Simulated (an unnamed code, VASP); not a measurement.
**Two plane-wave programs on GaB3As4**

```
CELL_PARAMETERS angstrom
5.02100 0.00000 0.00000
0.00000 5.02100 0.00000
0.00000 0.00000 5.02100
ATOMIC_POSITIONS crystal
B 0.50000 0.00000 0.00000
B 0.00000 0.50000 0.00000
B 0.00000 0.00000 0.50000
As 0.76568 0.23432 0.23432
As 0.23432 0.76568 0.23432
As 0.23432 0.23432 0.76568
As 0.76568 0.76568 0.76568
Ga 0.50000 0.50000 0.50000
```

Alike in both runs: task single point; functional PBE; k mesh 6 × 6 × 6; occupations fermi-dirac, width 0.02 eV; no spin polarisation.

|  | VASP | unnamed code |
| --- | --- | --- |
| version | VASP 6.6.1 | unnamed code |
| potentials or method | VASP PAW PBE potentials, release 64 (B, As_d, Ga_d) | plane waves, PAW |
| plane-wave cutoff (eV) | 560 | 420 |
| valence electrons in the cell | 82 | 82 |

```csv
,VASP,unnamed code,unnamed code less VASP
pressure (GPa),2.3,2.3,+0.08
rms of the force components (eV/Å),0.090,0.088,-0.0022
```

With one functional, cell and mesh, what is left measures potentials, basis and numerics.

Cost of the runs:

- unnamed code: 7.5 s of wall time on 4 threads of an Intel Xeon Platinum 8488C (Sapphire Rapids), started by `dft run input.yaml --threads 4 --pin off --max-ram 6451MiB --backend cpu --events-out ev --progress --plain --runs-dir out`.

Each run was timed once on a shared host, so it is rough. A time includes anything else that the run computed. The unnamed code was a development build.
